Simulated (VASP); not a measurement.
# Ag (Fm-3m) in VASP: single point with PBE+D4

Aim: the single point of Ag with PBE+D4.

All numbers are computed with VASP 6.6.1; they aren't measurements. Logs are shortened: lines on timing, memory, paths and dates and some standing lists are left out, and cuts for length are marked.

### 1 The cell of the first run

The structure is cubic, space group Fm-3m (No. 225). Conventional cell: a = 4.085 Å, b = 4.085 Å, c = 4.085 Å, α = 90.00°, β = 90.00°, γ = 90.00°. Within 3.8 Å of Ag (site symmetry m-3m) lie 12 Ag at 2.89 Å.

### 2 Single point, PBE+D4

POSCAR

```
Ag
1.0
    0.0000000000      2.0427500000      2.0427500000
    2.0427500000      0.0000000000      2.0427500000
    2.0427500000      2.0427500000      0.0000000000
Ag
1
Direct
    0.0000000000      0.0000000000      0.0000000000
```

INCAR.step1

```
  PREC = Accurate
  ENCUT = 400
  EDIFF = 1E-6
  ISMEAR = 1
  SIGMA = 0.15
  LREAL = False
  LASPH = True
  NELM = 120
  ALGO = Normal
  ISIF = 2
  LWAVE = False
  LCHARG = True
  LMAXMIX = 4
  GGA = PE
  IVDW = 13
  NBANDS = 12
  GGA_COMPAT = False
  NEDOS = 2001
  LORBIT = 11
```

KPOINTS.step1

```
regular mesh
0
Gamma
  12 12 12
```

INCAR.step2

```
  PREC = Accurate
  ENCUT = 400
  EDIFF = 1E-6
  ISMEAR = -5
  SIGMA = 0.15
  LREAL = False
  LASPH = True
  NELM = 120
  ALGO = Normal
  ISIF = 2
  LWAVE = False
  LCHARG = False
  LMAXMIX = 4
  GGA = PE
  IVDW = 13
  LORBIT = 11
  NEDOS = 1001
  ICHARG = 11
  GGA_COMPAT = False
```

KPOINTS.step2

```
regular mesh
0
Gamma
  18 18 18
```

Potentials or basis: VASP PAW PBE potentials, release 64 (Ag).

On the command line:

```console
$ cat potpaw_PBE.64/Ag/POTCAR > POTCAR
$ cp INCAR.step1 INCAR
$ cp KPOINTS.step1 KPOINTS
$ mpirun -np 1 vasp_std > vasp.out
$ cp INCAR.step2 INCAR
$ cp KPOINTS.step2 KPOINTS
$ mpirun -np 1 vasp_std > vasp.out
```

OUTCAR:

```text
PREC = Accurate
   ENCUT = 400
   EDIFF = 1E-6
   ISMEAR = -5
   LREAL = False
   LASPH = True
   NELM = 120
   ISIF = 2
   GGA = PE
   IVDW = 13
   LORBIT = 11
   ICHARG = 11

 ion  position               nearest neighbor table
   1  0.000  0.000  0.000-

  LATTYP: Found a face centered cubic cell.
 ALAT       =     4.0855000000

  Lattice vectors:

 A1 = (   0.0000000000,   2.0427500000,   2.0427500000)
 A2 = (   2.0427500000,   0.0000000000,   2.0427500000)
 A3 = (   2.0427500000,   2.0427500000,   0.0000000000)

Analysis of symmetry for initial positions (statically):
=====================================================================
 Subroutine PRICEL returns:
 Original cell was already a primitive cell.

 Routine SETGRP: Setting up the symmetry group for a
 face centered cubic supercell.

 Subroutine GETGRP returns: Found 48 space group operations
 (whereof 48 operations were pure point group operations)
 out of a pool of 48 trial point group operations.

The static configuration has the point symmetry O_h .

Analysis of symmetry for dynamics (positions and initial velocities):
=====================================================================
 Subroutine PRICEL returns:
 Original cell was already a primitive cell.

 Routine SETGRP: Setting up the symmetry group for a
 face centered cubic supercell.

 Subroutine GETGRP returns: Found 48 space group operations
 (whereof 48 operations were pure point group operations)
 out of a pool of 48 trial point group operations.

The dynamic configuration has the point symmetry O_h .

 Subroutine INISYM returns: Found 48 space group operations
 (whereof 48 operations are pure point group operations),
 and found     1 'primitive' translations

----------------------------------------------------------------------------------------

                                     Primitive cell

  volume of cell :      17.0481

  direct lattice vectors                    reciprocal lattice vectors
     0.000000000  2.042750000  2.042750000    -0.244768082  0.244768082  0.244768082
     2.042750000  0.000000000  2.042750000     0.244768082 -0.244768082  0.244768082
     2.042750000  2.042750000  0.000000000     0.244768082  0.244768082 -0.244768082

  length of vectors
     2.888884755  2.888884755  2.888884755     0.423950755  0.423950755  0.423950755

  position of ions in fractional coordinates (direct lattice)
     0.000000000  0.000000000  0.000000000

  ion indices of the primitive-cell ions
   primitive index   ion index
                 1           1

----------------------------------------------------------------------------------------

 KPOINTS: regular mesh

Automatic generation of k-mesh.
 Grid dimensions read from file:
 generate k-points for:   18   18   18

 Generating k-lattice:

  Cartesian coordinates                     Fractional coordinates (reciprocal lattice)
    -0.013598227  0.013598227  0.013598227     0.055555556  0.000000000  0.000000000
     0.013598227 -0.013598227  0.013598227     0.000000000  0.055555556  0.000000000
     0.013598227  0.013598227 -0.013598227     0.000000000  0.000000000  0.055555556

  Length of vectors
     0.023552820  0.023552820  0.023552820

  Shift w.r.t. Gamma in fractional coordinates (k-lattice)
     0.000000000  0.000000000  0.000000000

 TETIRR: Found    806 inequivalent tetrahedra from    34992

 Subroutine IBZKPT returns following result:
 ===========================================

 Found    195 irreducible k-points:

 Following reciprocal coordinates:
            Coordinates               Weight
  0.000000  0.000000  0.000000      1.000000
  0.055556  0.000000  0.000000      8.000000
  0.111111  0.000000  0.000000      8.000000
  0.166667  0.000000  0.000000      8.000000
  0.222222  0.000000  0.000000      8.000000
  0.277778  0.000000  0.000000      8.000000
[... 16 lines left out ...]
 -0.277778  0.055556  0.000000     24.000000
 -0.222222  0.055556  0.000000     24.000000
 [... further k-points ...]
   k-points           NKPTS =    195   k-points in BZ     NKDIM =    195   number of bands    NBANDS=      9
   number of dos      NEDOS =   1001   number of ions     NIONS =      1
   total plane-waves  NPLWV =   8000
   dimension x,y,z NGX =    20 NGY =   20 NGZ =   20
   dimension x,y,z NGXF=    40 NGYF=   40 NGZF=   40
   ions per type =               1
   NGX,Y,Z   is equivalent  to a cutoff of  11.51, 11.51, 11.51 a.u.
   NGXF,Y,Z  is equivalent  to a cutoff of  23.02, 23.02, 23.02 a.u.
 SYSTEM =  unknown system
   PREC   = accura    normal or accurate (medium, high low for compatibility)
   ISTART =      0    job   : 0-new  1-cont  2-samecut
   ICHARG =     11    charge: 1-file 2-atom 10-const
   ISPIN  =      1    spin polarized calculation?
   LNONCOLLINEAR =      F non collinear calculations
   LSORBIT =      F    spin-orbit coupling
   LASPH  =      T    aspherical Exc in radial PAW
   ENCUT  =  400.0 eV  29.40 Ry    5.42 a.u.   4.71  4.71  4.71*2*pi/ulx,y,z
   NELM   =    120;   NELMIN=  2; NELMDL=  0     # of ELM steps
   EDIFF  = 0.1E-05   stopping-criterion for ELM
   LREAL  =      F    real-space projection
   EDIFFG = 0.1E-04   stopping-criterion for IOM
   NSW    =      0    number of steps for IOM
   IBRION =     -1    ionic relax: 0-MD 1-quasi-New 2-CG
   NFREE  =      0    steps in history (QN), initial steepest desc. (CG)
   ISIF   =      2    stress and relaxation
   ISYM   =      2    0-nonsym 1-usesym 2-fastsym
   POTIM  = 0.5000    time-step for ionic-motion
   TEBEG  =    0.0;   TEEND  =   0.0 temperature during run
   PSTRESS=    0.0 pullay stress
   NELECT =      11.0000    total number of electrons
   NUPDOWN=      -1.0000    fix difference up-down
   EMIN   =  10.00;   EMAX   =-10.00  energy-range for DOS
   EFERMI =   0.00;   METHOD = LEGACY
   ISMEAR =    -5;   SIGMA  =   0.15  broadening in eV -4-tet -1-fermi 0-gaus
   EFERMI_NEDOS =   21; number of points for ismear=-14 and -15
   IALGO  =     38    algorithm
   IMIX   =      4    mixing-type and parameters
     AMIX     =   0.40;   BMIX     =  1.00
     AMIX_MAG =   1.60;   BMIX_MAG =  1.00
  volume/ion in A,a.u.               =      17.05       115.05
  Fermi-wavevector in a.u.,A,eV,Ry     =   1.414644  2.673290 27.228221  2.001218
  Thomas-Fermi vector in A             =   2.536165
   LORBIT       =     11    0 simple, 1 ext, 2 COOP (PROOUT), +10 PAW based schemes
   GGA     = PE    functional components
   LHFCALC =     F    Hartree Fock is set to
   AEXX    =    0.0000 exact exchange contribution
   IVDW    =    13    specifies the selected vdW correction
   LEPSILON=     F    determine dielectric tensor
   LRPA    =     F    only Hartree local field effects (RPA)
 non-spin polarized calculation
 Fermi weights with tetrahedron method with Bloechl corrections
  energy-cutoff  :      400.00
  volume of cell :       17.05
 maximum number of plane-waves:       331

 number of electron      11.0000005 magnetization

 Free energy of the ion-electron system (eV)
  ---------------------------------------------------
  ext. energy  EPLUGINS =         0.00000000
  ---------------------------------------------------
  free energy    TOTEN  =        -2.70737785 eV

  energy without entropy =       -2.70737785  energy(sigma->0) =       -2.70737785

 E-fermi :   8.4897     XC(G=0): -12.2099

 val. band max:        8.3673974398   @ k =   0.5000   0.1667   0.0556
 cond. band min:       8.5385315240   @ k =   0.5000   0.3333   0.1111
 fundamental gap:      0.1711340842
 Fermi energy:         8.4896860022

 k-point     1 :       0.0000    0.0000    0.0000
  band No.  band energies     occupation
      1       0.6634      2.00000
      2       3.6288      2.00000
      3       3.6288      2.00000
      4       3.6288      2.00000
      5       4.6635      2.00000
      6       4.6635      2.00000
      7      24.4582      0.00000
      8      28.0368      0.00000
      9      28.0368      0.00000

 k-point     2 :       0.0556    0.0000    0.0000
  band No.  band energies     occupation
      1       0.7602      2.00000
      2       3.6063      2.00000
      3       3.6560      2.00000
      4       3.6560      2.00000
      5       4.6532      2.00000
      6       4.6532      2.00000
      7      24.4801      0.00000
      8      27.1954      0.00000
      9      28.0776      0.00000

 k-point     3 :       0.1111    0.0000    0.0000
  band No.  band energies     occupation
      1       1.0399      2.00000
      2       3.5538      2.00000
      3       3.7262      2.00000
      4       3.7262      2.00000
      5       4.6326      2.00000
      6       4.6326      2.00000
      7      24.2367      0.00000
      8      25.7901      0.00000
      9      28.1766      0.00000

 k-point     4 :       0.1667    0.0000    0.0000
  band No.  band energies     occupation
      1       1.4584      2.00000
      2       3.5271      2.00000
      3       3.8045      2.00000
      4       3.8045      2.00000
      5       4.6368      2.00000
      6       4.6368      2.00000
      7      22.7301      0.00000
      8      25.3541      0.00000
      9      28.2613      0.00000

 k-point     5 :       0.2222    0.0000    0.0000
  band No.  band energies     occupation
      1       1.8901      2.00000
      2       3.6666      2.00000
      3       3.8380      2.00000
      4       3.8380      2.00000
      5       4.7149      2.00000
      6       4.7149      2.00000
      7      20.6524      0.00000
      8      25.1960      0.00000
      9      28.2072      0.00000

 k-point     6 :       0.2778    0.0000    0.0000
  band No.  band energies     occupation
      1       2.1285      2.00000
      2       3.8069      2.00000
      3       3.8069      2.00000
      4       4.1891      2.00000
      5       4.8790      2.00000
      6       4.8790      2.00000
      7      18.5035      0.00000
      8      24.8548      0.00000
      9      27.8965      0.00000
[... 169 lines left out ...]
 k-point    21 :      -0.3889    0.0556    0.0000
  band No.  band energies     occupation
      1       2.1453      2.00000
      2       3.6299      2.00000
      3       3.6880      2.00000
      4       5.1491      2.00000
      5       5.2481      2.00000
      6       6.9644      2.00000
      7      13.9011      0.00000
      8      23.7768      0.00000
      9      25.6751      0.00000

 k-point    22 :      -0.3333    0.0556    0.0000
  band No.  band energies     occupation
      1       2.2045      2.00000
      2       3.6976      2.00000
      3       3.7493      2.00000
      4       4.8318      2.00000
      5       5.0370      2.00000
      6       5.9392      2.00000
      7      15.7897      0.00000
      8      24.0384      0.00000
      9      26.0113      0.00000

 k-point    23 :      -0.2778    0.0556    0.0000
  band No.  band energies     occupation
      1       2.2236      2.00000
      2       3.7605      2.00000
      3       3.8224      2.00000
      4       4.2557      2.00000
      5       4.8076      2.00000
      6       5.3102      2.00000
      7      17.8562      0.00000
      8      24.3633      0.00000
      9      26.5303      0.00000

 k-point    24 :      -0.2222    0.0556    0.0000
  band No.  band energies     occupation
      1       2.0759      2.00000
      2       3.6391      2.00000
      3       3.8736      2.00000
      4       3.8934      2.00000
      5       4.6162      2.00000
      6       4.9832      2.00000
      7      20.0006      0.00000
      8      24.6736      0.00000
      9      27.0737      0.00000

 [... further k-points ...]

------------------------ aborting loop because EDIFF is reached ----------------------------------------

  DFT-D4 for vdW energy calculation

  Edisp (eV):   -0.56794

  FORCE on cell =-STRESS in cart. coord.  units (eV):
  Direction    XX          YY          ZZ          XY          YZ          ZX
  --------------------------------------------------------------------------------------
  -------------------------------------------------------------------------------------
  Total      -0.16299    -0.16299    -0.16299    -0.00000    -0.00000     0.00000
  in kB     -15.31813   -15.31813   -15.31813    -0.00000    -0.00000     0.00000
  external pressure =      -15.32 kB  Pullay stress =        0.00 kB

 VOLUME and BASIS-vectors are now :
 -----------------------------------------------------------------------------
  energy-cutoff  :      400.00
  volume of cell :       17.05
      direct lattice vectors                 reciprocal lattice vectors
     0.000000000  2.042750000  2.042750000    -0.244768082  0.244768082  0.244768082
     2.042750000  0.000000000  2.042750000     0.244768082 -0.244768082  0.244768082
     2.042750000  2.042750000  0.000000000     0.244768082  0.244768082 -0.244768082

 POSITION                                       TOTAL-FORCE (eV/Angst)
 -----------------------------------------------------------------------------------
      0.00000      0.00000      0.00000         0.000000     -0.000000     -0.000000
 -----------------------------------------------------------------------------------
    total drift:                               -0.000000     -0.000000      0.000000

  FREE ENERGIE OF THE ION-ELECTRON SYSTEM (eV)
  ---------------------------------------------------
  free  energy   TOTEN  =        -3.2753137980 eV

  energy  without entropy=       -3.2753137980  energy(sigma->0) =       -3.27531380

 total charge

# of ion       s       p       d       tot
------------------------------------------
    1        0.421   0.300   9.157   9.879
```

Wall time 23 s (1 thread of Intel Xeon 8481C, shared host); peak memory 0.14 GiB.

Results:

| Item | Value |
| --- | --- |
| Valence electrons inside the program's atomic spheres | Ag 9.88 |
| Dispersion energy per atom | -0.568 eV |

Levels at points of the mesh, in eV from the Fermi level:
| k point | band 4 | band 5 | band 6 | band 7 | band 8 | band 9 |
| --- | --- | --- | --- | --- | --- | --- |
| (0.00, 0.00, 0.00) | -4.86 | -3.83 | -3.83 | 15.97 | 19.55 | 19.55 |
| (0.50, 0.00, 0.00) | -3.03 | -3.03 | -0.46 | 3.55 | 15.20 | 17.82 |
| (0.50, 0.50, 0.00) | -2.82 | -2.82 | 1.55 | 6.69 | 10.61 | 10.61 |
